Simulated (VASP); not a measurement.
Write the native input for VASP 6.6.1 that does the following.

- Task: single point
- Functional: revPBE
- Dispersion: D3(BJ)
- Potentials or basis: VASP PAW PBE potentials, release 64 (S, Ti_sv)
- Cutoff: 400 eV
- k mesh: 12 × 12 × 1
- Occupations: gaussian, width 0.04 eV
- Spin: no spin polarisation
- Dipole correction: yes
- Further INCAR settings: ALGO = Normal; EDIFF = 1e-06; NBANDS = 19; NELMDL = -8

The structure of TiS2 (d.a) lies in POSCAR:

```
TiS2
1.0
    3.3670971663      0.0000000000      0.0000000000
   -1.6835485832      2.9159916831      0.0000000000
    0.0000000000      0.0000000000     21.0600000000
S Ti
2 1
Direct
    0.3333333333      0.6666666667      0.3590197102
    0.6666666667      0.3333333333      0.4950567020
    0.0000000000      0.0000000000      0.4270654409
```

These files were run (other wordings do the same):

INCAR

```
PREC     = Accurate       # precision mode
ENCUT    = 400            # plane-wave cutoff, eV
EDIFF    = 1E-6           # SCF threshold, eV
ISMEAR   = 0              # smearing method
SIGMA    = 0.04           # smearing width, eV
LREAL    = False          # projectors in reciprocal space
LASPH    = True           # aspherical terms in the spheres
NELM     = 120            # most SCF steps
ALGO     = Normal         # electronic algorithm
ISIF     = 2              # what is computed and relaxed
LWAVE    = False          # write WAVECAR
LCHARG   = True           # write CHGCAR
LDIPOL   = True         
IDIPOL   = 3            
DIPOL    = 0.5 0.5 0.427
GGA      = RE             # functional
IVDW     = 12             # dispersion correction
LELF     = True           # ELF
LVHAR    = True         
LVACPOTAV= True         
NBANDS   = 19             # bands
GGA_COMPAT= False        
NELMDL   = -8
```

KPOINTS

```
regular mesh
0
Gamma
  12 12 1
```

Potentials or basis: VASP PAW PBE potentials, release 64 (S, Ti_sv).

Launch:

```console
$ cat potpaw_PBE.64/S/POTCAR potpaw_PBE.64/Ti_sv/POTCAR > POTCAR
$ mpirun -np 1 vasp_std > vasp.out
```

Results of the run:

```
Largest force              : 0.060 eV/Å
Band gap on the k mesh     : zero (band 12 reaches -2.46 eV, above the bottom of band 13 at -2.52 eV)
Dispersion energy per atom : -0.565 eV
```

Caveat: the PAW data sets were made with another functional, which shifts forces and pressure a little.

It took 78 s on 1 thread of Intel(R) Xeon(R) Platinum 8375C CPU @ 2.90GHz (Ice Lake) (shared host), peak memory 0.28 GiB.
